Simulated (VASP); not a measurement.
# LaB6 (Fm-3m) in VASP: further runs

LaB6 is run at these levels: PBE; tasks: relaxation of cell and atoms, single point.

All numbers are computed with VASP 6.6.1; they aren't measurements. Logs are shortened: lines on timing, memory, paths and dates and some standing lists are left out, and cuts for length are marked.

### 1 The cell of the first run

Symmetry: Fm-3m, No. 225, cubic system. The conventional cell has a = 6.991 Å, b = 6.991 Å, c = 6.991 Å, α = 90.00°, β = 90.00°, γ = 90.00°. Within 3.3 Å of La (site symmetry m-3m) lie 12 B at 2.47 Å. B (site symmetry mmm) has 2 La at 2.47 Å and 8 B at 2.47 Å within 3.3 Å.

The cell was generated, and may not be a known phase.

### 2 Relaxation of cell and atoms, PBE

INCAR reads:

```
SYSTEM = LaB6
  ALGO = Normal
  EDIFF = 1E-7
  EDIFFG = -0.08
  ENCUT = 500
  GGA = PE
  GGA_COMPAT = .FALSE.
  IBRION = 2
  ISIF = 3
  ISMEAR = 0
  LASPH = .TRUE.
  LCHARG = .FALSE.
  LMAXMIX = 6
  LREAL = .FALSE.
  LWAVE = .FALSE.
  NELM = 200
  NELMIN = 4
  NSW = 36
  PREC = Accurate
  SIGMA = 0.2
```

KPOINTS reads:

```
k-points
0
G
  4 4 4
  0 0 0
```

POSCAR reads:

```
LaB6
1.0
    0.0000000000      3.4956813900      3.4956813900
    3.4956813900      0.0000000000      3.4956813900
    3.4956813900      3.4956813900      0.0000000000
La B
1 6
Direct
    0.5000000000      0.5000000000      0.5000000000
    0.5000000000      0.0000000000      0.0000000000
    0.0000000000      0.5000000000      0.5000000000
    0.0000000000      0.5000000000      0.0000000000
    0.5000000000      0.0000000000      0.5000000000
    0.0000000000      0.0000000000      0.5000000000
    0.5000000000      0.5000000000      0.0000000000
```

Potentials or basis: VASP PAW PBE potentials, release 64 (La, B).

Run with:

```sh
> cat potpaw_PBE.64/La/POTCAR potpaw_PBE.64/B/POTCAR > POTCAR
> mpirun -np 1 vasp_std > vasp.out
```

OUTCAR:

```text
SYSTEM = LaB6
   EDIFF = 1E-7
   EDIFFG = -0.08
   ENCUT = 500
   GGA = PE
   IBRION = 2
   ISIF = 3
   ISMEAR = 0
   LASPH = .TRUE.
   LREAL = .FALSE.
   NELM = 200
   NELMIN = 4
   NSW = 36
   PREC = Accurate

 ion  position               nearest neighbor table
   1  0.500  0.500  0.500-   3 2.47   5 2.47   7 2.47   2 2.47   4 2.47   7 2.47   2 2.47   5 2.47
                             6 2.47   3 2.47   4 2.47   6 2.47
   2  0.500  0.000  0.000-   1 2.47   1 2.47
   3  0.000  0.500  0.500-   1 2.47   1 2.47
   4  0.000  0.500  0.000-   1 2.47   1 2.47
   5  0.500  0.000  0.500-   1 2.47   1 2.47
   6  0.000  0.000  0.500-   1 2.47   1 2.47
   7  0.500  0.500  0.000-   1 2.47   1 2.47

  LATTYP: Found a face centered cubic cell.
 ALAT       =     6.9913627800

  Lattice vectors:

 A1 = (   0.0000000000,   3.4956813900,   3.4956813900)
 A2 = (   3.4956813900,   0.0000000000,   3.4956813900)
 A3 = (   3.4956813900,   3.4956813900,   0.0000000000)

Analysis of symmetry for initial positions (statically):
=====================================================================
 Subroutine PRICEL returns:
 Original cell was already a primitive cell.

 Routine SETGRP: Setting up the symmetry group for a
 face centered cubic supercell.

 Subroutine GETGRP returns: Found 48 space group operations
 (whereof 48 operations were pure point group operations)
 out of a pool of 48 trial point group operations.

The static configuration has the point symmetry O_h .

Analysis of symmetry for dynamics (positions and initial velocities):
=====================================================================
 Subroutine PRICEL returns:
 Original cell was already a primitive cell.

 Routine SETGRP: Setting up the symmetry group for a
 face centered cubic supercell.

 Subroutine GETGRP returns: Found 48 space group operations
 (whereof 48 operations were pure point group operations)
 out of a pool of 48 trial point group operations.

The dynamic configuration has the point symmetry O_h .

 Subroutine INISYM returns: Found 48 space group operations
 (whereof 48 operations are pure point group operations),
 and found     1 'primitive' translations

----------------------------------------------------------------------------------------

                                     Primitive cell

  volume of cell :      85.4330

  direct lattice vectors                    reciprocal lattice vectors
     0.000000000  3.495681390  3.495681390    -0.143033630  0.143033630  0.143033630
     3.495681390  0.000000000  3.495681390     0.143033630 -0.143033630  0.143033630
     3.495681390  3.495681390  0.000000000     0.143033630  0.143033630 -0.143033630

  length of vectors
     4.943640031  4.943640031  4.943640031     0.247741515  0.247741515  0.247741515

  position of ions in fractional coordinates (direct lattice)
     0.500000000  0.500000000  0.500000000
     0.500000000  0.000000000  0.000000000
     0.000000000  0.500000000  0.500000000
     0.000000000  0.500000000  0.000000000
     0.500000000  0.000000000  0.500000000
     0.000000000  0.000000000  0.500000000
     0.500000000  0.500000000  0.000000000

  ion indices of the primitive-cell ions
   primitive index   ion index
                 1           1
                 2           2
                 3           3
                 4           4
                 5           5
                 6           6
                 7           7

----------------------------------------------------------------------------------------

 KPOINTS: k-points

Automatic generation of k-mesh.
 Grid dimensions read from file:
 generate k-points for:    4    4    4

 Generating k-lattice:

  Cartesian coordinates                     Fractional coordinates (reciprocal lattice)
    -0.035758408  0.035758408  0.035758408     0.250000000  0.000000000  0.000000000
     0.035758408 -0.035758408  0.035758408     0.000000000  0.250000000  0.000000000
     0.035758408  0.035758408 -0.035758408     0.000000000  0.000000000  0.250000000

  Length of vectors
     0.061935379  0.061935379  0.061935379

  Shift w.r.t. Gamma in fractional coordinates (k-lattice)
     0.000000000  0.000000000  0.000000000

 Subroutine IBZKPT returns following result:
 ===========================================

 Found      8 irreducible k-points:

 Following reciprocal coordinates:
            Coordinates               Weight
  0.000000  0.000000  0.000000      1.000000
  0.250000  0.000000  0.000000      8.000000
  0.500000  0.000000  0.000000      4.000000
  0.250000  0.250000  0.000000      6.000000
  0.500000  0.250000  0.000000     24.000000
 -0.250000  0.250000  0.000000     12.000000
  0.500000  0.500000  0.000000      3.000000
 -0.250000  0.500000  0.250000      6.000000
   k-points           NKPTS =      8   k-points in BZ     NKDIM =      8   number of bands    NBANDS=     18
   number of dos      NEDOS =    301   number of ions     NIONS =      7
   total plane-waves  NPLWV =  46656
   dimension x,y,z NGX =    36 NGY =   36 NGZ =   36
   dimension x,y,z NGXF=    72 NGYF=   72 NGZF=   72
   ions per type =               1   6
   NGX,Y,Z   is equivalent  to a cutoff of  12.11, 12.11, 12.11 a.u.
   NGXF,Y,Z  is equivalent  to a cutoff of  24.21, 24.21, 24.21 a.u.
 SYSTEM =  LaB6
   PREC   = accura    normal or accurate (medium, high low for compatibility)
   ISTART =      0    job   : 0-new  1-cont  2-samecut
   ICHARG =      2    charge: 1-file 2-atom 10-const
   ISPIN  =      1    spin polarized calculation?
   LNONCOLLINEAR =      F non collinear calculations
   LSORBIT =      F    spin-orbit coupling
   LASPH  =      T    aspherical Exc in radial PAW
   ENCUT  =  500.0 eV  36.75 Ry    6.06 a.u.   9.01  9.01  9.01*2*pi/ulx,y,z
   NELM   =    200;   NELMIN=  4; NELMDL= -5     # of ELM steps
   EDIFF  = 0.1E-06   stopping-criterion for ELM
   LREAL  =      F    real-space projection
   EDIFFG = -.8E-01   stopping-criterion for IOM
   NSW    =     36    number of steps for IOM
   IBRION =      2    ionic relax: 0-MD 1-quasi-New 2-CG
   NFREE  =      1    steps in history (QN), initial steepest desc. (CG)
   ISIF   =      3    stress and relaxation
   ISYM   =      2    0-nonsym 1-usesym 2-fastsym
   POTIM  = 0.5000    time-step for ionic-motion
   TEBEG  =    0.0;   TEEND  =   0.0 temperature during run
   PSTRESS=    0.0 pullay stress
   NELECT =      29.0000    total number of electrons
   NUPDOWN=      -1.0000    fix difference up-down
   EMIN   =  10.00;   EMAX   =-10.00  energy-range for DOS
   EFERMI =   0.00;   METHOD = LEGACY
   ISMEAR =     0;   SIGMA  =   0.20  broadening in eV -4-tet -1-fermi 0-gaus
   EFERMI_NEDOS =   21; number of points for ismear=-14 and -15
   IALGO  =     38    algorithm
   IMIX   =      4    mixing-type and parameters
     AMIX     =   0.40;   BMIX     =  1.00
     AMIX_MAG =   1.60;   BMIX_MAG =  1.00
  volume/ion in A,a.u.               =      12.20        82.36
  Fermi-wavevector in a.u.,A,eV,Ry     =   1.141999  2.158065 17.744192  1.304161
  Thomas-Fermi vector in A             =   2.278698
   LORBIT       =      0    0 simple, 1 ext, 2 COOP (PROOUT), +10 PAW based schemes
   GGA     = PE    functional components
   LHFCALC =     F    Hartree Fock is set to
   AEXX    =    0.0000 exact exchange contribution
   IVDW    =     0    specifies the selected vdW correction
   LEPSILON=     F    determine dielectric tensor
   LRPA    =     F    only Hartree local field effects (RPA)
 conjugate gradient relaxation of ions
 non-spin polarized calculation
 Gauss-broadening in eV      SIGMA  =   0.20
  energy-cutoff  :      500.00
  volume of cell :       85.43
 maximum number of plane-waves:      2200
   NGX = 17   NGY = 17   NGZ = 17

--------------------------------------- Ionic step        1  -------------------------------------------

 number of electron      29.0000002 magnetization

 Free energy of the ion-electron system (eV)
  ---------------------------------------------------
  ext. energy  EPLUGINS =         0.00000000
  ---------------------------------------------------
  free energy    TOTEN  =       -29.36017985 eV

  energy without entropy =      -29.28782135  energy(sigma->0) =      -29.32400060

------------------------ aborting loop because EDIFF is reached ----------------------------------------

  FORCE on cell =-STRESS in cart. coord.  units (eV):
  Direction    XX          YY          ZZ          XY          YZ          ZX
  --------------------------------------------------------------------------------------
  -------------------------------------------------------------------------------------
  Total        3.2785036      3.2785036      3.2785036      0.0000000      0.0000000      0.0000000
  in kB       61.4838036     61.4838036     61.4838036      0.0000000      0.0000000      0.0000000
  external PRESSURE =      61.4838036 kB  Pullay stress =       0.0000000 kB

 VOLUME and BASIS-vectors are now :
 -----------------------------------------------------------------------------
  energy-cutoff  :      500.00
  volume of cell :       85.43
      direct lattice vectors                 reciprocal lattice vectors
     0.000000000  3.495681390  3.495681390    -0.143033630  0.143033630  0.143033630
     3.495681390  0.000000000  3.495681390     0.143033630 -0.143033630  0.143033630
     3.495681390  3.495681390  0.000000000     0.143033630  0.143033630 -0.143033630

 POSITION                                       TOTAL-FORCE (eV/Angst)
 -----------------------------------------------------------------------------------
      3.49568      3.49568      3.49568        -0.000000      0.000000      0.000000
      0.00000      1.74784      1.74784         0.000000      0.000000     -0.000000
      3.49568      1.74784      1.74784         0.000000     -0.000000      0.000000
      1.74784      0.00000      1.74784        -0.000000     -0.000000     -0.000000
      1.74784      3.49568      1.74784         0.000000     -0.000000     -0.000000
      1.74784      1.74784      0.00000        -0.000000     -0.000000     -0.000000
      1.74784      1.74784      3.49568         0.000000     -0.000000     -0.000000
 -----------------------------------------------------------------------------------
    total drift:                                0.000000      0.000000     -0.000000

  FREE ENERGIE OF THE ION-ELECTRON SYSTEM (eV)
  ---------------------------------------------------
  free  energy   TOTEN  =       -29.3601798478 eV

  energy  without entropy=      -29.2878213534  energy(sigma->0) =      -29.32400060

--------------------------------------- Ionic step        2  -------------------------------------------

 number of electron      28.9999998 magnetization

 Free energy of the ion-electron system (eV)
  ---------------------------------------------------
  ext. energy  EPLUGINS =         0.00000000
  ---------------------------------------------------
  free energy    TOTEN  =       -29.47683244 eV

  energy without entropy =      -29.41396806  energy(sigma->0) =      -29.44540025

 E-fermi :   5.1938     XC(G=0): -10.5078

 val. band max:        5.0555762192   @ k =  -0.2500   0.2500   0.0000
 cond. band min:       5.2566512264   @ k =   0.2500   0.0000   0.0000
 fundamental gap:      0.2010750071
 Fermi energy:         5.1938363350

 k-point     1 :       0.0000    0.0000    0.0000
  band No.  band energies     occupation
      1     -25.0426      2.00000
      2      -9.7603      2.00000
      3      -9.7603      2.00000
      4      -9.7603      2.00000
      5      -4.9189      2.00000
      6      -0.3061      2.00000
[... 145 lines left out ...]
      5      -2.1286      2.00000
      6      -2.1286      2.00000
[... 10 lines left out ...]
     17       6.3761      0.00000
     18       6.3789      0.00000

------------------------ aborting loop because EDIFF is reached ----------------------------------------

  FORCE on cell =-STRESS in cart. coord.  units (eV):
  Direction    XX          YY          ZZ          XY          YZ          ZX
  --------------------------------------------------------------------------------------
  -------------------------------------------------------------------------------------
  Total        0.1880862      0.1880862      0.1880862      0.0000000     -0.0000000     -0.0000000
  in kB        3.2986128      3.2986128      3.2986128      0.0000000     -0.0000000     -0.0000000
  external PRESSURE =       3.2986128 kB  Pullay stress =       0.0000000 kB

 VOLUME and BASIS-vectors are now :
 -----------------------------------------------------------------------------
  energy-cutoff  :      500.00
  volume of cell :       91.36
      direct lattice vectors                 reciprocal lattice vectors
     0.000000000  3.574665670  3.574665670    -0.139873221  0.139873221  0.139873221
     3.574665670  0.000000000  3.574665670     0.139873221 -0.139873221  0.139873221
     3.574665670  3.574665670  0.000000000     0.139873221  0.139873221 -0.139873221

 POSITION                                       TOTAL-FORCE (eV/Angst)
 -----------------------------------------------------------------------------------
      3.57467      3.57467      3.57467        -0.000000      0.000000      0.000000
      3.57467      1.78733      5.36200        -0.000000      0.000000     -0.000000
      3.57467      5.36200      5.36200        -0.000000     -0.000000     -0.000000
      5.36200      7.14933      5.36200         0.000000     -0.000000     -0.000000
      1.78733      3.57467      1.78733         0.000000     -0.000000      0.000000
      1.78733      5.36200      3.57467         0.000000      0.000000     -0.000000
      5.36200      5.36200      3.57467         0.000000     -0.000000     -0.000000
 -----------------------------------------------------------------------------------
    total drift:                                0.000000      0.000000     -0.000000

  FREE ENERGIE OF THE ION-ELECTRON SYSTEM (eV)
  ---------------------------------------------------
  free  energy   TOTEN  =       -29.4768324424 eV

  energy  without entropy=      -29.4139680619  energy(sigma->0) =      -29.44540025

 reached required accuracy - stopping structural energy minimisation
```

It took 59 s on 1 thread of Intel Xeon 8481C, shared host; peak memory 0.21 GiB.

Results:

```
Free energy                           : -29.4768 eV
Relaxed volume                        : 13.05 Å³/atom
Relaxed cell                          : a = 5.055 Å, b = 5.055 Å, c = 5.055 Å, α = 60.00°, β = 60.00°, γ = 60.00°
Space group after relaxing (to 0.1 Å) : Fm-3m (No. 225)
Energy gained by relaxing             : 16.7 meV/atom
Ionic steps                           : 2
Pressure after relaxing               : 0.3 GPa
Band gap on the k mesh                : zero (an odd number of electrons rules out a gap without spin polarisation)
```

Step by step:
```
step  energy change (eV)  largest force (eV/Å)  pressure (GPa)  volume (Å³)
   1              0.0000                0.0000            6.15        85.43
   2             -0.1167                0.0000            0.33        91.36
```

Final structure:
```
CELL_PARAMETERS angstrom
0.00000 3.57467 3.57467
3.57467 0.00000 3.57467
3.57467 3.57467 0.00000
ATOMIC_POSITIONS crystal
La 0.50000 0.50000 0.50000
B 0.50000 0.00000 0.00000
B 0.00000 0.50000 0.50000
B 0.00000 0.50000 0.00000
B 0.50000 0.00000 0.50000
B 0.00000 0.00000 0.50000
B 0.50000 0.50000 0.00000
```

Caveat: the k points lie up to 0.38 Å⁻¹ apart in the final cell, too coarse for converged energies and pressures of a metal; spin-orbit coupling is left out, which moves the levels of the heavy elements; an odd number of electrons without spin polarisation forces a metal; a magnetic or distorted state may lie lower.

### 3 Relaxation of cell and atoms, PBE

This run uses another cell than the first one, of 11.66 Å³/atom.

INCAR reads:

```
SYSTEM = LaB6
PREC = Accurate
ENCUT = 500
EDIFF = 1E-7
ISMEAR = 0
SIGMA = 0.2
LREAL = .FALSE.
LASPH = .TRUE.
NELM = 200
ALGO = Normal
ISIF = 3
LWAVE = .FALSE.
LCHARG = .FALSE.
GGA = PE
IBRION = 2
NSW = 36
EDIFFG = -0.08
GGA_COMPAT = .FALSE.
NELMIN = 4
LMAXMIX = 6
```

KPOINTS reads:

```
Automatic mesh
0
G
  4 4 4
  0 0 0
```

POSCAR reads:

```
LaB6
1.0
    0.0000000000      3.4429064200      3.4429064200
    3.4429064200      0.0000000000      3.4429064200
    3.4429064200      3.4429064200      0.0000000000
La B
1 6
Direct
    0.0000000000      0.0000000000      0.0000000000
    0.5000000000      0.0000000000      0.0000000000
    0.0000000000      0.5000000000      0.5000000000
    0.0000000000      0.5000000000      0.0000000000
    0.5000000000      0.0000000000      0.5000000000
    0.0000000000      0.0000000000      0.5000000000
    0.5000000000      0.5000000000      0.0000000000
```

Potentials or basis: VASP PAW PBE potentials, release 64 (La, B).

Run with:

```sh
> cat potpaw_PBE.64/La/POTCAR potpaw_PBE.64/B/POTCAR > POTCAR
> mpirun -np 1 vasp_std > vasp.out
```

Wall time 29 s (1 thread of Intel Xeon 8481C, shared host); peak memory 0.21 GiB.

It converged, with:

```yaml
Free_energy: -29.4740 eV
Relaxed_volume: 12.97 Å³/atom
Relaxed_cell: a = 5.045 Å, b = 5.045 Å, c = 5.045 Å, α = 60.00°, β = 60.00°, γ = 60.00°
Space_group_after_relaxing_to_0.1_Å: Fm-3m (No. 225)
Energy_gained_by_relaxing: 44.3 meV/atom
Ionic_steps: 2
Pressure_after_relaxing: 0.8 GPa
Band_gap_on_the_k_mesh: zero (an odd number of electrons rules out a gap without spin polarisation)
```

The path:
```tsv
step	energy change (eV)	largest force (eV/Å)	pressure (GPa)	volume (Å³)
1	0.0000	0.0000	10.32	81.62
2	-0.3100	0.0000	0.81	90.82
```

Final structure:
```yaml
crystal:
  lattice:
    - [0.00000, 3.56761, 3.56761]
    - [3.56761, 0.00000, 3.56761]
    - [3.56761, 3.56761, 0.00000]
  atoms:
    - { symbol: La, position: [0.00000, 0.00000, 0.00000] }
    - { symbol: B, position: [0.50000, 0.00000, 0.00000] }
    - { symbol: B, position: [0.00000, 0.50000, 0.50000] }
    - { symbol: B, position: [0.00000, 0.50000, 0.00000] }
    - { symbol: B, position: [0.50000, 0.00000, 0.50000] }
    - { symbol: B, position: [0.00000, 0.00000, 0.50000] }
    - { symbol: B, position: [0.50000, 0.50000, 0.00000] }
```

Levels at points of the mesh, in eV from the Fermi level:
```
           k point  band 12  band 13  band 14  band 15  band 16  band 17
(0.00, 0.00, 0.00)    -2.28    -2.28    -2.28     0.31     0.31     0.31
(0.50, 0.00, 0.00)    -3.07    -1.74    -1.74     1.32     1.32     1.62
(0.50, 0.50, 0.00)    -2.36    -0.92    -0.66     1.16     1.16     1.30
```

Caveat: the k points lie up to 0.38 Å⁻¹ apart in the final cell, too coarse for converged energies and pressures of a metal; spin-orbit coupling is left out, which moves the levels of the heavy elements; an odd number of electrons without spin polarisation forces a metal; a magnetic or distorted state may lie lower.

(Part 1 of 2 ends here.)

The gap in the log of VASP goes by the Fermi energy; the results here count the filled bands.